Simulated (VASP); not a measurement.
Wanted: the native input for a VASP 6.6.1 run.

| Quantity | Value |
| --- | --- |
| Task | relaxation of cell and atoms |
| Functional | LDA |
| Potentials or basis | VASP PAW LDA potentials, release 64 (Tl_d) |
| Cutoff | 600 eV |
| k mesh | 14 × 14 × 14 |
| Occupations | fermi-dirac, width 0.05 eV |
| Spin | no spin polarisation |
| Target pressure | 1.2 GPa |
| Dipole correction | no |
| Further INCAR settings | ALGO = Normal; EDIFF = 1e-07; IBRION = 2; EDIFFG = -0.005; NSW = 60; ISIF = 3 |

The structure of Tl lies in POSCAR:

```
Tl
1.0
   -1.8795364407      1.8795364407      1.8795364407
    1.8795364407     -1.8795364407      1.8795364407
    1.8795364407      1.8795364407     -1.8795364407
Tl
1
Direct
    0.0000000000      0.0000000000      0.0000000000
```

This isn't the form of Tl at room conditions, which is hcp.

The input as run:

INCAR

```
  PREC = Accurate
  ENCUT = 600
  EDIFF = 1E-7
  ISMEAR = -1
  SIGMA = 0.05
  LREAL = F
  LASPH = T
  NELM = 60
  ALGO = Normal
  ISIF = 3
  LWAVE = F
  LCHARG = F
  GGA = CA
  IBRION = 2
  NSW = 60
  EDIFFG = -0.005
  PSTRESS = 12.0
```

KPOINTS

```
regular mesh
0
Gamma
  14 14 14
```

Potentials or basis: VASP PAW LDA potentials, release 64 (Tl_d).

Launch:

```sh
$ cat potpaw_LDA.64/Tl_d/POTCAR > POTCAR
$ mpirun -np 1 vasp_std > vasp.out
```

It gave:

```yaml
Relaxed_volume: 26.65 Å³/atom
Relaxed_cell: a = 3.259 Å, b = 3.259 Å, c = 3.259 Å, α = 109.47°, β = 109.47°, γ = 109.47°
Space_group_after_relaxing_to_0.1_Å: Im-3m (No. 229)
Energy_change_on_relaxing_the_run_minimises_the_enthalpy: -0.7 meV/atom
Ionic_steps: 2
Pressure_after_relaxing: 1.2 GPa
Band_gap_on_the_k_mesh: zero (an odd number of electrons rules out a gap without spin polarisation)
```

Caveat: the cell is relaxed towards a set pressure, so the run minimises the enthalpy, not the energy; spin-orbit coupling is left out, which moves the levels of the heavy elements.

Run time: 15 s on 1 thread of Intel Xeon 8481C, with other jobs on the host, peak memory 0.16 GiB.
